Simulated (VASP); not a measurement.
# Ge (Fd-3m) in VASP: single point with PBE+D3(BJ)

Aim: the single point of Ge with PBE+D3(BJ).

Everything below comes from runs of VASP 6.6.1. Logs are shortened: lines on timing, memory, paths and dates and some standing lists are left out, and cuts for length are marked.

## Step 1: The cell of the first run

The structure is cubic, space group Fd-3m (No. 227). The conventional cell has a = 5.700 Å, b = 5.700 Å, c = 5.700 Å, α = 90.00°, β = 90.00°, γ = 90.00°. Ge (site symmetry -43m) has 4 Ge at 2.47 Å within 3.3 Å.

## Step 2: Single point, PBE+D3(BJ)

INCAR reads:

```
SYSTEM = Ge
  ALGO = Normal
  EDIFF = 1E-6
  ENCUT = 500
  GGA = PE
  GGA_COMPAT = .FALSE.
  ISIF = 2
  ISMEAR = 0
  IVDW = 12
  LASPH = .TRUE.
  LCHARG = .FALSE.
  LREAL = .FALSE.
  LWAVE = .FALSE.
  NBANDS = 21
  NELM = 120
  PREC = Accurate
  SIGMA = 0.1
```

KPOINTS reads:

```
k-points
0
G
  12 12 12
  0 0 0
```

POSCAR reads:

```
Ge
1.0
    0.0000000000      2.8498423458      2.8498423458
    2.8498423458      0.0000000000      2.8498423458
    2.8498423458      2.8498423458      0.0000000000
Ge
2
Direct
    0.0000000000      0.0000000000      0.0000000000
    0.2500000000      0.2500000000      0.2500000000
```

Potentials or basis: VASP PAW PBE potentials, release 64 (Ge_d).

On the command line:

```bash
$ cat potpaw_PBE.64/Ge_d/POTCAR > POTCAR
$ mpirun -np 1 vasp_std > vasp.out
```

OUTCAR:

```text
SYSTEM = Ge
   EDIFF = 1E-6
   ENCUT = 500
   GGA = PE
   ISIF = 2
   ISMEAR = 0
   IVDW = 12
   LASPH = .TRUE.
   LREAL = .FALSE.
   NELM = 120
   PREC = Accurate
 IVDW          = 12

 ion  position               nearest neighbor table
   1  0.000  0.000  0.000-   2 2.47   2 2.47   2 2.47   2 2.47
   2  0.250  0.250  0.250-   1 2.47   1 2.47   1 2.47   1 2.47

  LATTYP: Found a face centered cubic cell.
 ALAT       =     5.6996846916

  Lattice vectors:

 A1 = (   0.0000000000,   2.8498423458,   2.8498423458)
 A2 = (   2.8498423458,   0.0000000000,   2.8498423458)
 A3 = (   2.8498423458,   2.8498423458,   0.0000000000)

Analysis of symmetry for initial positions (statically):
=====================================================================
 Subroutine PRICEL returns:
 Original cell was already a primitive cell.

 Routine SETGRP: Setting up the symmetry group for a
 face centered cubic supercell.

 Subroutine GETGRP returns: Found 48 space group operations
 (whereof 24 operations were pure point group operations)
 out of a pool of 48 trial point group operations.

The static configuration has the point symmetry T_d .
 The point group associated with its full space group is O_h .

Analysis of symmetry for dynamics (positions and initial velocities):
=====================================================================
 Subroutine PRICEL returns:
 Original cell was already a primitive cell.

 Routine SETGRP: Setting up the symmetry group for a
 face centered cubic supercell.

 Subroutine GETGRP returns: Found 48 space group operations
 (whereof 24 operations were pure point group operations)
 out of a pool of 48 trial point group operations.

The dynamic configuration has the point symmetry T_d .
 The point group associated with its full space group is O_h .

 Subroutine INISYM returns: Found 48 space group operations
 (whereof 24 operations are pure point group operations),
 and found     1 'primitive' translations

----------------------------------------------------------------------------------------

                                     Primitive cell

  volume of cell :      46.2906

  direct lattice vectors                    reciprocal lattice vectors
     0.000000000  2.849842346  2.849842346    -0.175448302  0.175448302  0.175448302
     2.849842346  0.000000000  2.849842346     0.175448302 -0.175448302  0.175448302
     2.849842346  2.849842346  0.000000000     0.175448302  0.175448302 -0.175448302

  length of vectors
     4.030285696  4.030285696  4.030285696     0.303885373  0.303885373  0.303885373

  position of ions in fractional coordinates (direct lattice)
     0.000000000  0.000000000  0.000000000
     0.250000000  0.250000000  0.250000000

  ion indices of the primitive-cell ions
   primitive index   ion index
                 1           1
                 2           2

----------------------------------------------------------------------------------------

 KPOINTS: k-points

Automatic generation of k-mesh.
 Grid dimensions read from file:
 generate k-points for:   12   12   12

 Generating k-lattice:

  Cartesian coordinates                     Fractional coordinates (reciprocal lattice)
    -0.014620692  0.014620692  0.014620692     0.083333333  0.000000000  0.000000000
     0.014620692 -0.014620692  0.014620692     0.000000000  0.083333333  0.000000000
     0.014620692  0.014620692 -0.014620692     0.000000000  0.000000000  0.083333333

  Length of vectors
     0.025323781  0.025323781  0.025323781

  Shift w.r.t. Gamma in fractional coordinates (k-lattice)
     0.000000000  0.000000000  0.000000000

 Subroutine IBZKPT returns following result:
 ===========================================

 Found     72 irreducible k-points:

 Following reciprocal coordinates:
            Coordinates               Weight
  0.000000  0.000000  0.000000      1.000000
  0.083333  0.000000  0.000000      8.000000
  0.166667  0.000000  0.000000      8.000000
  0.250000  0.000000  0.000000      8.000000
  0.333333  0.000000  0.000000      8.000000
  0.416667  0.000000  0.000000      8.000000
[... 16 lines left out ...]
  0.500000  0.166667  0.000000     24.000000
 -0.416667  0.166667  0.000000     24.000000
 [... further k-points ...]
   k-points           NKPTS =     72   k-points in BZ     NKDIM =     72   number of bands    NBANDS=     21
   number of dos      NEDOS =    301   number of ions     NIONS =      2
   total plane-waves  NPLWV =  27000
   dimension x,y,z NGX =    30 NGY =   30 NGZ =   30
   dimension x,y,z NGXF=    60 NGYF=   60 NGZF=   60
   ions per type =               2
   NGX,Y,Z   is equivalent  to a cutoff of  12.37, 12.37, 12.37 a.u.
   NGXF,Y,Z  is equivalent  to a cutoff of  24.75, 24.75, 24.75 a.u.
 SYSTEM =  Ge
   PREC   = accura    normal or accurate (medium, high low for compatibility)
   ISTART =      0    job   : 0-new  1-cont  2-samecut
   ICHARG =      2    charge: 1-file 2-atom 10-const
   ISPIN  =      1    spin polarized calculation?
   LNONCOLLINEAR =      F non collinear calculations
   LSORBIT =      F    spin-orbit coupling
   LASPH  =      T    aspherical Exc in radial PAW
   ENCUT  =  500.0 eV  36.75 Ry    6.06 a.u.   7.35  7.35  7.35*2*pi/ulx,y,z
   NELM   =    120;   NELMIN=  2; NELMDL= -5     # of ELM steps
   EDIFF  = 0.1E-05   stopping-criterion for ELM
   LREAL  =      F    real-space projection
   EDIFFG = 0.1E-04   stopping-criterion for IOM
   NSW    =      0    number of steps for IOM
   IBRION =     -1    ionic relax: 0-MD 1-quasi-New 2-CG
   NFREE  =      0    steps in history (QN), initial steepest desc. (CG)
   ISIF   =      2    stress and relaxation
   ISYM   =      2    0-nonsym 1-usesym 2-fastsym
   POTIM  = 0.5000    time-step for ionic-motion
   TEBEG  =    0.0;   TEEND  =   0.0 temperature during run
   PSTRESS=    0.0 pullay stress
   NELECT =      28.0000    total number of electrons
   NUPDOWN=      -1.0000    fix difference up-down
   EMIN   =  10.00;   EMAX   =-10.00  energy-range for DOS
   EFERMI =   0.00;   METHOD = LEGACY
   ISMEAR =     0;   SIGMA  =   0.10  broadening in eV -4-tet -1-fermi 0-gaus
   EFERMI_NEDOS =   21; number of points for ismear=-14 and -15
   IALGO  =     38    algorithm
   IMIX   =      4    mixing-type and parameters
     AMIX     =   0.40;   BMIX     =  1.00
     AMIX_MAG =   1.60;   BMIX_MAG =  1.00
  volume/ion in A,a.u.               =      23.15       156.19
  Fermi-wavevector in a.u.,A,eV,Ry     =   1.384512  2.616348 26.080641  1.916873
  Thomas-Fermi vector in A             =   2.509009
   LORBIT       =      0    0 simple, 1 ext, 2 COOP (PROOUT), +10 PAW based schemes
   GGA     = PE    functional components
   LHFCALC =     F    Hartree Fock is set to
   AEXX    =    0.0000 exact exchange contribution
   IVDW    =    12    specifies the selected vdW correction
   LEPSILON=     F    determine dielectric tensor
   LRPA    =     F    only Hartree local field effects (RPA)
 non-spin polarized calculation
 Gauss-broadening in eV      SIGMA  =   0.10
  energy-cutoff  :      500.00
  volume of cell :       46.29
 maximum number of plane-waves:      1211
 NGX is ok and might be reduce to    30

 number of electron      28.0000004 magnetization

 Free energy of the ion-electron system (eV)
  ---------------------------------------------------
  ext. energy  EPLUGINS =         0.00000000
  ---------------------------------------------------
  free energy    TOTEN  =        -9.02643795 eV

  energy without entropy =       -9.02623503  energy(sigma->0) =       -9.02633649

 E-fermi :   4.7950     XC(G=0):  -9.8203

 val. band max:        4.7786199323   @ k =   0.0000   0.0000   0.0000
 cond. band min:       4.8966880677   @ k =   0.5000   0.0000   0.0000
 fundamental gap:      0.1180681354
 Fermi energy:         4.7949569891

 k-point     1 :       0.0000    0.0000    0.0000
  band No.  band energies     occupation
      1     -20.0066      2.00000
      2     -20.0066      2.00000
      3     -20.0066      2.00000
      4     -19.9720      2.00000
      5     -19.9720      2.00000
      6     -19.7732      2.00000
[... 13 lines left out ...]
     20      14.2027      0.00000
     21      14.2027      0.00000

 k-point     2 :       0.0833    0.0000    0.0000
  band No.  band energies     occupation
      1     -20.0106      2.00000
      2     -20.0106      2.00000
      3     -20.0055      2.00000
      4     -19.9666      2.00000
      5     -19.9666      2.00000
      6     -19.7799      2.00000
[... 13 lines left out ...]
     20      13.6510      0.00000
     21      13.6510      0.00000

 k-point     3 :       0.1667    0.0000    0.0000
  band No.  band energies     occupation
      1     -20.0177      2.00000
      2     -20.0177      2.00000
      3     -20.0024      2.00000
      4     -19.9557      2.00000
      5     -19.9557      2.00000
      6     -19.7896      2.00000
[... 13 lines left out ...]
     20      13.1020      0.00000
     21      13.1020      0.00000

 k-point     4 :       0.2500    0.0000    0.0000
  band No.  band energies     occupation
      1     -20.0237      2.00000
      2     -20.0237      2.00000
      3     -19.9983      2.00000
      4     -19.9452      2.00000
      5     -19.9452      2.00000
      6     -19.7979      2.00000
[... 13 lines left out ...]
     20      13.0778      0.00000
     21      13.0778      0.00000

 k-point     5 :       0.3333    0.0000    0.0000
  band No.  band energies     occupation
      1     -20.0274      2.00000
      2     -20.0274      2.00000
      3     -19.9940      2.00000
      4     -19.9377      2.00000
      5     -19.9377      2.00000
      6     -19.8033      2.00000
[... 13 lines left out ...]
     20      13.7001      0.00000
     21      13.7001      0.00000

 k-point     6 :       0.4167    0.0000    0.0000
  band No.  band energies     occupation
      1     -20.0292      2.00000
      2     -20.0292      2.00000
      3     -19.9909      2.00000
      4     -19.9337      2.00000
      5     -19.9337      2.00000
      6     -19.8058      2.00000
[... 13 lines left out ...]
     20      14.8354      0.00000
     21      14.8354      0.00000

 k-point     7 :       0.5000    0.0000    0.0000
  band No.  band energies     occupation
      1     -20.0297      2.00000
      2     -20.0297      2.00000
      3     -19.9897      2.00000
      4     -19.9325      2.00000
      5     -19.9325      2.00000
      6     -19.8065      2.00000
[... 13 lines left out ...]
     20      15.6025      0.00000
     21      15.8868      0.00000
[... 291 lines left out ...]
      1     -20.0254      2.00000
      2     -20.0204      2.00000
      3     -20.0073      2.00000
      4     -19.9483      2.00000
      5     -19.9234      2.00000
      6     -19.8357      2.00000
[... 13 lines left out ...]
     20      13.9855      0.00000
     21      14.6809      0.00000

 k-point    21 :       0.3333    0.1667    0.0000
  band No.  band energies     occupation
      1     -20.0346      2.00000
      2     -20.0254      2.00000
      3     -19.9963      2.00000
      4     -19.9380      2.00000
      5     -19.9129      2.00000
      6     -19.8451      2.00000
[... 13 lines left out ...]
     20      14.4270      0.00000
     21      14.9912      0.00000

 k-point    22 :       0.4167    0.1667    0.0000
  band No.  band energies     occupation
      1     -20.0415      2.00000
      2     -20.0297      2.00000
      3     -19.9842      2.00000
      4     -19.9283      2.00000
      5     -19.9088      2.00000
      6     -19.8469      2.00000
[... 13 lines left out ...]
     20      14.8239      0.00000
     21      15.8450      0.00000

 k-point    23 :       0.5000    0.1667    0.0000
  band No.  band energies     occupation
      1     -20.0453      2.00000
      2     -20.0330      2.00000
      3     -19.9740      2.00000
      4     -19.9200      2.00000
      5     -19.9122      2.00000
      6     -19.8405      2.00000
[... 13 lines left out ...]
     20      15.6579      0.00000
     21      15.9103      0.00000

 k-point    24 :      -0.4167    0.1667    0.0000
  band No.  band energies     occupation
      1     -20.0455      2.00000
      2     -20.0353      2.00000
      3     -19.9686      2.00000
      4     -19.9208      2.00000
      5     -19.9140      2.00000
      6     -19.8277      2.00000
[... 13 lines left out ...]
     20      14.3846      0.00000
     21      15.0264      0.00000

 [... further k-points ...]

------------------------ aborting loop because EDIFF is reached ----------------------------------------

 Edisp (eV)   -0.58091

 E8    (eV) :    -0.2603

  FORCE on cell =-STRESS in cart. coord.  units (eV):
  Direction    XX          YY          ZZ          XY          YZ          ZX
  --------------------------------------------------------------------------------------
  -------------------------------------------------------------------------------------
  Total      -0.04219    -0.04219    -0.04219     0.00000     0.00000     0.00000
  in kB      -1.46013    -1.46013    -1.46013     0.00000     0.00000     0.00000
  external pressure =       -1.46 kB  Pullay stress =        0.00 kB

 VOLUME and BASIS-vectors are now :
 -----------------------------------------------------------------------------
  energy-cutoff  :      500.00
  volume of cell :       46.29
      direct lattice vectors                 reciprocal lattice vectors
     0.000000000  2.849842346  2.849842346    -0.175448302  0.175448302  0.175448302
     2.849842346  0.000000000  2.849842346     0.175448302 -0.175448302  0.175448302
     2.849842346  2.849842346  0.000000000     0.175448302  0.175448302 -0.175448302

 POSITION                                       TOTAL-FORCE (eV/Angst)
 -----------------------------------------------------------------------------------
      0.00000      0.00000      0.00000         0.000000      0.000000      0.000000
      1.42492      1.42492      1.42492        -0.000000     -0.000000     -0.000000
 -----------------------------------------------------------------------------------
    total drift:                                0.000000      0.000000      0.000000

  FREE ENERGIE OF THE ION-ELECTRON SYSTEM (eV)
  ---------------------------------------------------
  free  energy   TOTEN  =        -9.6073464311 eV

  energy  without entropy=       -9.6071435110  energy(sigma->0) =       -9.60724497
```

Run time: 31 s. Hardware: 1 thread of Intel Xeon 8481C, shared host; peak memory 0.2 GiB.

What came out:

| Property | Result |
| --- | --- |
| Free energy | -9.6073 eV |
| Pressure | -0.1 GPa |
| Band gap on the k mesh | zero (filled and empty bands touch) |
| Dispersion energy per atom | -0.290 eV |

Caveat: semilocal functionals underestimate gaps, and a narrow one can read as zero.

The gap in the log of VASP goes by the Fermi energy; the results here count the filled bands.